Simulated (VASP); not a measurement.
# MgSe (Fm-3m) in VASP: notebook

Runs on MgSe. Level: LDA. Tasks: single point.

Everything below comes from runs of VASP 6.6.1. Logs are shortened: lines on timing, memory, paths and dates and some standing lists are left out, and cuts for length are marked.

### Step 1. The cell of the first run

The structure is cubic, space group Fm-3m (No. 225). Conventional cell: a = 5.392 Å, b = 5.392 Å, c = 5.392 Å, α = 90.00°, β = 90.00°, γ = 90.00°. Mg (site symmetry m-3m) has 6 Se at 2.70 Å within 3.6 Å. Se (site symmetry m-3m) has 6 Mg at 2.70 Å within 3.6 Å.

### Step 2. Single point, LDA

INCAR

```
SYSTEM = MgSe
PREC = Accurate
ENCUT = 600
EDIFF = 1E-6
ISMEAR = 0
SIGMA = 0.02
LREAL = .False.
LASPH = .True.
NELM = 120
ALGO = Normal
ISIF = 2
LWAVE = .False.
LCHARG = .True.
LELF = .True.
LVHAR = .True.
NBANDS = 11
GGA_COMPAT = .False.
```

KPOINTS

```
Automatic mesh
0
Gamma
  8 8 8
  0 0 0
```

POSCAR

```
MgSe
1.0
    0.0000000000      2.6958606122      2.6958606122
    2.6958606122      0.0000000000      2.6958606122
    2.6958606122      2.6958606122      0.0000000000
Mg Se
1 1
Direct
    0.0000000000      0.0000000000      0.0000000000
    0.5000000000      0.5000000000      0.5000000000
```

Potentials or basis: VASP PAW LDA potentials, release 64 (Mg, Se).

The run is started by

```console
$ cat potpaw_LDA.64/Mg/POTCAR potpaw_LDA.64/Se/POTCAR > POTCAR
$ mpirun -np 1 vasp_std > vasp.out
```

OUTCAR:

```text
SYSTEM = MgSe
   PREC = Accurate
   ENCUT = 600
   EDIFF = 1E-6
   ISMEAR = 0
   LREAL = .False.
   LASPH = .True.
   NELM = 120
   ISIF = 2

 ion  position               nearest neighbor table
   1  0.000  0.000  0.000-   2 2.70   2 2.70   2 2.70   2 2.70   2 2.70   2 2.70
   2  0.500  0.500  0.500-   1 2.70   1 2.70   1 2.70   1 2.70   1 2.70   1 2.70

  LATTYP: Found a face centered cubic cell.
 ALAT       =     5.3917212244

  Lattice vectors:

 A1 = (   0.0000000000,   2.6958606122,   2.6958606122)
 A2 = (   2.6958606122,   0.0000000000,   2.6958606122)
 A3 = (   2.6958606122,   2.6958606122,   0.0000000000)

Analysis of symmetry for initial positions (statically):
=====================================================================
 Subroutine PRICEL returns:
 Original cell was already a primitive cell.

 Routine SETGRP: Setting up the symmetry group for a
 face centered cubic supercell.

 Subroutine GETGRP returns: Found 48 space group operations
 (whereof 48 operations were pure point group operations)
 out of a pool of 48 trial point group operations.

The static configuration has the point symmetry O_h .

Analysis of symmetry for dynamics (positions and initial velocities):
=====================================================================
 Subroutine PRICEL returns:
 Original cell was already a primitive cell.

 Routine SETGRP: Setting up the symmetry group for a
 face centered cubic supercell.

 Subroutine GETGRP returns: Found 48 space group operations
 (whereof 48 operations were pure point group operations)
 out of a pool of 48 trial point group operations.

The dynamic configuration has the point symmetry O_h .

 Subroutine INISYM returns: Found 48 space group operations
 (whereof 48 operations are pure point group operations),
 and found     1 'primitive' translations

----------------------------------------------------------------------------------------

                                     Primitive cell

  volume of cell :      39.1852

  direct lattice vectors                    reciprocal lattice vectors
     0.000000000  2.695860612  2.695860612    -0.185469530  0.185469530  0.185469530
     2.695860612  0.000000000  2.695860612     0.185469530 -0.185469530  0.185469530
     2.695860612  2.695860612  0.000000000     0.185469530  0.185469530 -0.185469530

  length of vectors
     3.812522640  3.812522640  3.812522640     0.321242649  0.321242649  0.321242649

  position of ions in fractional coordinates (direct lattice)
     0.000000000  0.000000000  0.000000000
     0.500000000  0.500000000  0.500000000

  ion indices of the primitive-cell ions
   primitive index   ion index
                 1           1
[... 84 lines left out ...]
   NELECT =       8.0000    total number of electrons
   NUPDOWN=      -1.0000    fix difference up-down
   EMIN   =  10.00;   EMAX   =-10.00  energy-range for DOS
   EFERMI =   0.00;   METHOD = LEGACY
   ISMEAR =     0;   SIGMA  =   0.02  broadening in eV -4-tet -1-fermi 0-gaus
   EFERMI_NEDOS =   21; number of points for ismear=-14 and -15
   IALGO  =     38    algorithm
   IMIX   =      4    mixing-type and parameters
     AMIX     =   0.40;   BMIX     =  1.00
     AMIX_MAG =   1.60;   BMIX_MAG =  1.00
  volume/ion in A,a.u.               =      19.59       132.22
  Fermi-wavevector in a.u.,A,eV,Ry     =   0.963971  1.821641 12.643084  0.929240
  Thomas-Fermi vector in A             =   2.093562
   LORBIT       =      0    0 simple, 1 ext, 2 COOP (PROOUT), +10 PAW based schemes
   GGA     = CA    functional components
   LHFCALC =     F    Hartree Fock is set to
   AEXX    =    0.0000 exact exchange contribution
   IVDW    =     0    specifies the selected vdW correction
   LEPSILON=     F    determine dielectric tensor
   LRPA    =     F    only Hartree local field effects (RPA)
 non-spin polarized calculation
 Gauss-broadening in eV      SIGMA  =   0.02
  energy-cutoff  :      600.00
  volume of cell :       39.19
 maximum number of plane-waves:      1325
   NGX = 15   NGY = 15   NGZ = 15

 number of electron       8.0000000 magnetization

 Free energy of the ion-electron system (eV)
  ---------------------------------------------------
  ext. energy  EPLUGINS =         0.00000000
  ---------------------------------------------------
  free energy    TOTEN  =        -8.60128623 eV

  energy without entropy =       -8.60128623  energy(sigma->0) =       -8.60128623

 E-fermi :   3.5773     XC(G=0):  -9.8836

 val. band max:        3.4575215346   @ k =   0.0000   0.0000   0.0000
 cond. band min:       5.1600917321   @ k =   0.5000   0.5000   0.0000
 fundamental gap:      1.7025701975
 Fermi energy:         3.5772959504

 k-point     1 :       0.0000    0.0000    0.0000
  band No.  band energies     occupation
      1      -9.6978      2.00000
      2       3.4575      2.00000
      3       3.4575      2.00000
      4       3.4575      2.00000
      5       6.0812      0.00000
      6      10.8040      0.00000
      7      10.8040      0.00000
      8      10.8040      0.00000
      9      13.4542      0.00000
     10      13.4542      0.00000
     11      14.3789      0.00000
[... 309 lines left out ...]
 k-point    24 :      -0.3750    0.2500    0.1250
  band No.  band energies     occupation
      1      -8.3126      2.00000
      2      -1.1828      2.00000
      3       1.1048      2.00000
      4       2.1666      2.00000
      5       8.1551      0.00000
      6       8.8376      0.00000
      7      11.2305      0.00000
      8      12.6047      0.00000
      9      14.5450      0.00000
     10      15.2582      0.00000
     11      17.6161      0.00000

 [... further k-points ...]

------------------------ aborting loop because EDIFF is reached ----------------------------------------

  FORCE on cell =-STRESS in cart. coord.  units (eV):
  Direction    XX          YY          ZZ          XY          YZ          ZX
  --------------------------------------------------------------------------------------
  -------------------------------------------------------------------------------------
  Total       -0.0762336     -0.0762336     -0.0762336      0.0000000      0.0000000      0.0000000
  in kB       -3.1169865     -3.1169865     -3.1169865      0.0000000      0.0000000      0.0000000
  external PRESSURE =      -3.1169865 kB  Pullay stress =       0.0000000 kB

 VOLUME and BASIS-vectors are now :
 -----------------------------------------------------------------------------
  energy-cutoff  :      600.00
  volume of cell :       39.19
      direct lattice vectors                 reciprocal lattice vectors
     0.000000000  2.695860612  2.695860612    -0.185469530  0.185469530  0.185469530
     2.695860612  0.000000000  2.695860612     0.185469530 -0.185469530  0.185469530
     2.695860612  2.695860612  0.000000000     0.185469530  0.185469530 -0.185469530

 POSITION                                       TOTAL-FORCE (eV/Angst)
 -----------------------------------------------------------------------------------
      0.00000      0.00000      0.00000         0.000000      0.000000     -0.000000
      2.69586      2.69586      2.69586        -0.000000      0.000000      0.000000
 -----------------------------------------------------------------------------------
    total drift:                               -0.000000     -0.000000      0.000000

  FREE ENERGIE OF THE ION-ELECTRON SYSTEM (eV)
  ---------------------------------------------------
  free  energy   TOTEN  =        -8.6012862337 eV

  energy  without entropy=       -8.6012862337  energy(sigma->0) =       -8.60128623
```

stdout:

```text
POSCAR found type information on POSCAR MgSe
 POSCAR found :  2 types and       2 ions
 scaLAPACK will be used
 LDA part: xc-table for (Slater(with rela. corr.)+CA(PZ))
 , standard interpolation
 POSCAR, INCAR and KPOINTS ok, starting setup
 FFT: planning ... GRIDC
 FFT: planning ... GRID_SOFT
 FFT: planning ... GRID
 WAVECAR not read
 entering main loop
```

Wall time 22 s (1 thread of Intel Xeon Platinum 8259CL at 2.50GHz (Skylake/Cascade Lake), shared host); peak memory 0.15 GiB.

Results:

| Property | Result |
| --- | --- |
| Free energy | -8.6013 eV |
| Pressure | -0.3 GPa |
| Band gap on the k mesh | 1.70 eV (least direct gap 2.62 eV) |

### Step 3. Single point, LDA

INCAR

```
ALGO     = Normal         # electronic algorithm
EDIFF    = 1E-6           # SCF threshold, eV
ENCUT    = 600            # plane-wave cutoff, eV
GGA      = CA             # functional
GGA_COMPAT= False        
ISIF     = 2              # what is computed and relaxed
ISMEAR   = 0              # smearing method
LASPH    = True           # aspherical terms in the spheres
LCHARG   = True           # write CHGCAR
LELF     = True           # ELF
LREAL    = False          # projectors in reciprocal space
LVHAR    = True         
LWAVE    = False          # write WAVECAR
NBANDS   = 11             # bands
NELM     = 120            # most SCF steps
PREC     = Accurate       # precision mode
SIGMA    = 0.02           # smearing width, eV
```

KPOINTS

```
k-points
0
Gamma
  10 10 10
```

POSCAR is that of step 2.

Potentials or basis: VASP PAW LDA potentials, release 64 (Mg, Se).

The run is started by

```console
$ cat potpaw_LDA.64/Mg/POTCAR potpaw_LDA.64/Se/POTCAR > POTCAR
$ mpirun -np 1 vasp_std > vasp.out
```

OUTCAR:

```text
EDIFF = 1E-6
   ENCUT = 600
   GGA = CA
   ISIF = 2
   ISMEAR = 0
   LASPH = True
   LREAL = False
   NELM = 120
   PREC = Accurate

 ion  position               nearest neighbor table
   1  0.000  0.000  0.000-   2 2.70   2 2.70   2 2.70   2 2.70   2 2.70   2 2.70
   2  0.500  0.500  0.500-   1 2.70   1 2.70   1 2.70   1 2.70   1 2.70   1 2.70

  LATTYP: Found a face centered cubic cell.
 ALAT       =     5.3917212244

  Lattice vectors:

 A1 = (   0.0000000000,   2.6958606122,   2.6958606122)
 A2 = (   2.6958606122,   0.0000000000,   2.6958606122)
 A3 = (   2.6958606122,   2.6958606122,   0.0000000000)

Analysis of symmetry for initial positions (statically):
=====================================================================
 Subroutine PRICEL returns:
 Original cell was already a primitive cell.

 Routine SETGRP: Setting up the symmetry group for a
 face centered cubic supercell.

 Subroutine GETGRP returns: Found 48 space group operations
 (whereof 48 operations were pure point group operations)
 out of a pool of 48 trial point group operations.

The static configuration has the point symmetry O_h .

Analysis of symmetry for dynamics (positions and initial velocities):
=====================================================================
 Subroutine PRICEL returns:
 Original cell was already a primitive cell.

 Routine SETGRP: Setting up the symmetry group for a
 face centered cubic supercell.

 Subroutine GETGRP returns: Found 48 space group operations
 (whereof 48 operations were pure point group operations)
 out of a pool of 48 trial point group operations.

The dynamic configuration has the point symmetry O_h .

 Subroutine INISYM returns: Found 48 space group operations
 (whereof 48 operations are pure point group operations),
 and found     1 'primitive' translations

----------------------------------------------------------------------------------------

                                     Primitive cell

[... 117 lines left out ...]
   AEXX    =    0.0000 exact exchange contribution
   IVDW    =     0    specifies the selected vdW correction
   LEPSILON=     F    determine dielectric tensor
   LRPA    =     F    only Hartree local field effects (RPA)
 non-spin polarized calculation
 Gauss-broadening in eV      SIGMA  =   0.02
  energy-cutoff  :      600.00
  volume of cell :       39.19
 maximum number of plane-waves:      1326
   NGX = 15   NGY = 15   NGZ = 15

 number of electron       8.0000000 magnetization

 Free energy of the ion-electron system (eV)
  ---------------------------------------------------
  ext. energy  EPLUGINS =         0.00000000
  ---------------------------------------------------
  free energy    TOTEN  =        -8.60187042 eV

  energy without entropy =       -8.60187042  energy(sigma->0) =       -8.60187042

 E-fermi :   3.6303     XC(G=0):  -9.8837

 val. band max:        3.4569750947   @ k =   0.0000   0.0000   0.0000
 cond. band min:       5.1601204505   @ k =   0.5000   0.5000   0.0000
 fundamental gap:      1.7031453558
 Fermi energy:         3.6303229848

 k-point     1 :       0.0000    0.0000    0.0000
  band No.  band energies     occupation
      1      -9.6984      2.00000
      2       3.4570      2.00000
      3       3.4570      2.00000
      4       3.4570      2.00000
      5       6.0810      0.00000
      6      10.8039      0.00000
      7      10.8039      0.00000
      8      10.8039      0.00000
      9      13.4540      0.00000
     10      13.4540      0.00000
     11      14.3789      0.00000
[... 309 lines left out ...]
 k-point    24 :       0.4000    0.3000    0.0000
  band No.  band energies     occupation
      1      -8.5102      2.00000
      2      -0.4448      2.00000
      3       1.6208      2.00000
      4       1.9269      2.00000
      5       6.3698      0.00000
      6       8.0911      0.00000
      7      12.4038      0.00000
      8      13.3368      0.00000
      9      14.8579      0.00000
     10      16.4678      0.00000
     11      18.5098      0.00000

 [... further k-points ...]

------------------------ aborting loop because EDIFF is reached ----------------------------------------

  FORCE on cell =-STRESS in cart. coord.  units (eV):
  Direction    XX          YY          ZZ          XY          YZ          ZX
  --------------------------------------------------------------------------------------
  -------------------------------------------------------------------------------------
  Total       -0.0771035     -0.0771035     -0.0771035      0.0000000      0.0000000      0.0000000
  in kB       -3.1525531     -3.1525531     -3.1525531      0.0000000      0.0000000      0.0000000
  external PRESSURE =      -3.1525531 kB  Pullay stress =       0.0000000 kB

 VOLUME and BASIS-vectors are now :
 -----------------------------------------------------------------------------
  energy-cutoff  :      600.00
  volume of cell :       39.19
      direct lattice vectors                 reciprocal lattice vectors
     0.000000000  2.695860612  2.695860612    -0.185469530  0.185469530  0.185469530
     2.695860612  0.000000000  2.695860612     0.185469530 -0.185469530  0.185469530
     2.695860612  2.695860612  0.000000000     0.185469530  0.185469530 -0.185469530

 POSITION                                       TOTAL-FORCE (eV/Angst)
 -----------------------------------------------------------------------------------
      0.00000      0.00000      0.00000         0.000000     -0.000000     -0.000000
      2.69586      2.69586      2.69586        -0.000000      0.000000      0.000000
 -----------------------------------------------------------------------------------
    total drift:                               -0.000000     -0.000000      0.000000

  FREE ENERGIE OF THE ION-ELECTRON SYSTEM (eV)
  ---------------------------------------------------
  free  energy   TOTEN  =        -8.6018704156 eV

  energy  without entropy=       -8.6018704156  energy(sigma->0) =       -8.60187042
```

OSZICAR:

```text
N       E                     dE             d eps       ncg     rms          rms(c)
DAV:   1     0.251474145015E+02    0.25147E+02   -0.36610E+03  1074   0.648E+02
DAV:   2    -0.715748161953E+01   -0.32305E+02   -0.30471E+02  1303   0.102E+02
DAV:   3    -0.892264280295E+01   -0.17652E+01   -0.17605E+01  1300   0.251E+01
DAV:   4    -0.893268491403E+01   -0.10042E-01   -0.10041E-01  1186   0.213E+00
DAV:   5    -0.893272844035E+01   -0.43526E-04   -0.43526E-04  1251   0.146E-01    0.313E+00
DAV:   6    -0.865483305995E+01    0.27790E+00   -0.48606E-01  1151   0.258E+00    0.196E+00
DAV:   7    -0.860547727073E+01    0.49356E-01   -0.19252E-01  1196   0.170E+00    0.953E-01
DAV:   8    -0.860204343504E+01    0.34338E-02   -0.94396E-03  1121   0.475E-01    0.256E-01
DAV:   9    -0.860188049436E+01    0.16294E-03   -0.45880E-04  1148   0.992E-02    0.113E-01
DAV:  10    -0.860187305957E+01    0.74348E-05   -0.11642E-04  1162   0.455E-02    0.454E-02
DAV:  11    -0.860187048125E+01    0.25783E-05   -0.71079E-06  1130   0.120E-02    0.793E-03
DAV:  12    -0.860187041561E+01    0.65639E-07   -0.43565E-07   601   0.343E-03
   1 F= -.86018704E+01 E0= -.86018704E+01  d E =-.801168E-37
```

Run time: 33 s. Hardware: 1 thread of Intel Xeon Platinum 8259CL at 2.50GHz (Skylake/Cascade Lake), shared host; peak memory 0.16 GiB.

Results:

| Quantity | Value |
| --- | --- |
| Free energy | -8.6019 eV |
| Pressure | -0.3 GPa |
| Band gap on the k mesh | 1.70 eV (least direct gap 2.62 eV) |

Levels at points of the mesh, in eV from the valence-band top:
```
           k point  band 1  band 2  band 3  band 4  band 5  band 6  band 7  band 8
(0.00, 0.00, 0.00)  -13.16    0.00    0.00    0.00    2.62    7.35    7.35    7.35
(0.50, 0.00, 0.00)  -11.95   -5.17   -0.62   -0.62    3.75    6.04    6.04    8.67
(0.50, 0.50, 0.00)  -11.61   -4.47   -1.88   -1.88    1.70    3.79   11.91   12.29
```
